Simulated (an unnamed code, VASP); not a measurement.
## One calculation of Li5GeF, two programs

Contents of INCAR:

```
SYSTEM = Li5GeF
ALGO     = Normal         ! electronic algorithm
EDIFF    = 1E-6           ! SCF threshold, eV
ENCUT    = 520            ! plane-wave cutoff, eV
GGA      = PE             ! functional
ISIF     = 2              ! what is computed and relaxed
ISMEAR   = 0              ! smearing method
LASPH    = .True.         ! aspherical terms in the spheres
LCHARG   = .False.        ! write CHGCAR
LREAL    = .False.        ! projectors in reciprocal space
LWAVE    = .False.        ! write WAVECAR
NBANDS   = 27             ! bands
NELM     = 60             ! most SCF steps
PREC     = Accurate       ! precision mode
SIGMA    = 0.1            ! smearing width, eV
```

KPOINTS

```
k-points
0
Gamma
  4 4 4
  0 0 0
```

File POSCAR:

```
Li5GeF
1.0
    3.7445266300      0.0000000000      0.0000000000
    0.0000000000      3.7445266300      0.0000000000
    0.0000000000      0.0000000000      6.0099316700
Li Ge F
5 1 1
Direct
    0.5000000000      0.5000000000      0.0000000000
    0.5000000000      0.0000000000      0.6951825600
    0.0000000000      0.5000000000      0.3048174400
    0.5000000000      0.0000000000      0.3048174400
    0.0000000000      0.5000000000      0.6951825600
    0.0000000000      0.0000000000      0.5000000000
    0.0000000000      0.0000000000      0.0000000000
```

Input for the unnamed code:

```yaml
crystal:
  lattice:
    - [3.74452663, 0.0, 0.0]
    - [0.0, 3.74452663, 0.0]
    - [0.0, 0.0, 6.00993167]
  atoms:
    - { symbol: Li, position: [0.5, 0.5, 0.0] }
    - { symbol: Li, position: [0.5, 0.0, 0.69518256] }
    - { symbol: Li, position: [0.0, 0.5, 0.30481744] }
    - { symbol: Li, position: [0.5, 0.0, 0.30481744] }
    - { symbol: Li, position: [0.0, 0.5, 0.69518256] }
    - { symbol: Ge, position: [0.0, 0.0, 0.5] }
    - { symbol: F, position: [0.0, 0.0, 0.0] }
basis:
  ecutwfc: 420
kpoints:
  mp_grid: { grid: [4, 4, 4] }
hamiltonian:
  xc: pbe
scf:
  occupations: { method: gaussian, width: 0.1 }
  lower_state_search: "off"
output:
  forces: true
  stress: true
  eigenvalues: true
```

Change from the starting cell: species swapped into the CeIn5Rh type (P4/mmm, No. 123).

Alike in both runs: task single point; functional PBE; k mesh 4 × 4 × 4; occupations gaussian, width 0.1 eV; no spin polarisation.

```csv
,VASP,unnamed code
version,VASP 6.6.1,unnamed code
potentials or method,"VASP PAW PBE potentials, release 64 (Li_sv, Ge_d, F)","scalar-relativistic, plane waves, PAW"
plane-wave cutoff (eV),520,420
valence electrons in the cell,36,36
```

```tsv
	VASP	unnamed code	unnamed code less VASP
gap on the k mesh at the Fermi level (eV)	none	none	-
rms of the force components (eV/Å)	0.444	0.434	-0.0096
```

Atom by atom the forces differ by 0.010 eV/Å (rms over components). A gap of «none» marks a metal or a gap that the smearing closes. With one functional, cell and mesh, what is left measures potentials, basis and numerics.

The k mesh is coarse, so the values compare programs but aren't converged. Noted on VASP's run: the cutoff is under 1.25 times that of the potentials, so the pressure is a little rough.

How long it took:

- unnamed code: 2.4 s of wall time on 1 thread of an Arm Neoverse V2, started by `dft run input.yaml --threads 1 --pin off --max-ram 2048MiB --backend cpu --events-out ev --progress --plain --runs-dir out`.

Each time is that of a single run on a host shared with other jobs, which can slow it. A time includes anything else that the run computed. The unnamed code was a development build. These times show the scale of the cost.
